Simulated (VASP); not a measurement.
Here is a VASP 6.6.1 calculation.

INCAR

```
SYSTEM = LaF2
PREC     = Accurate       ! precision mode
ENCUT    = 520            ! plane-wave cutoff, eV
EDIFF    = 1E-7           ! SCF threshold, eV
ISMEAR   = 0              ! smearing method
SIGMA    = 0.05           ! smearing width, eV
LREAL    = .False.        ! projectors in reciprocal space
LASPH    = .True.         ! aspherical terms in the spheres
NELM     = 80             ! most SCF steps
ALGO     = Normal         ! electronic algorithm
ISIF     = 2              ! what is computed and relaxed
LWAVE    = .False.        ! write WAVECAR
LCHARG   = .False.        ! write CHGCAR
GGA      = PE             ! functional
NBANDS   = 20             ! bands
```

File KPOINTS:

```
regular mesh
0
Gamma
  10 10 6
  0 0 0
```

Contents of POSCAR:

```
LaF2
1.0
    3.6464724592      0.0107075819     -0.0336035002
   -1.8139631917      3.1654939740      0.0147901279
   -0.0515615054     -0.0035641573      5.6463415702
La F
1 2
Direct
    0.0710480889      0.0832940971     -0.0058672120
    0.2815898070      0.5480721828      0.2372549045
    0.6473621041      0.3686337201      0.7686123075
```

Potentials or basis: VASP PAW PBE potentials, release 64 (La, F).

The run is started by

```bash
$ cat potpaw_PBE.64/La/POTCAR potpaw_PBE.64/F/POTCAR > POTCAR
$ mpirun -np 1 vasp_std > vasp.out
```

Question: Predict the pressure.

Answer: 9.5 GPa.

Question: Estimate the band gap on the k mesh.

Answer: Zero (an odd number of electrons rules out a gap without spin polarisation).

Forces on the atoms (eV/Å):
```
La  -0.519 -3.408 -1.672
F   -0.010  2.739  2.523
F    0.529  0.669 -0.851
```

Caveat: the cell differs from its parent crystal (atoms moved at random and the cell strained at random); the stress differs along the axes, from 4 to 13 GPa; spin-orbit coupling is left out, which moves the levels of the heavy elements; an odd number of electrons without spin polarisation forces a metal; a magnetic or distorted state may lie lower.

Time and hardware: the PBE single point behind this (3 atoms in its input) took 5.3 min on one MPI rank of Intel Xeon 8259CL. The host was shared with other jobs.
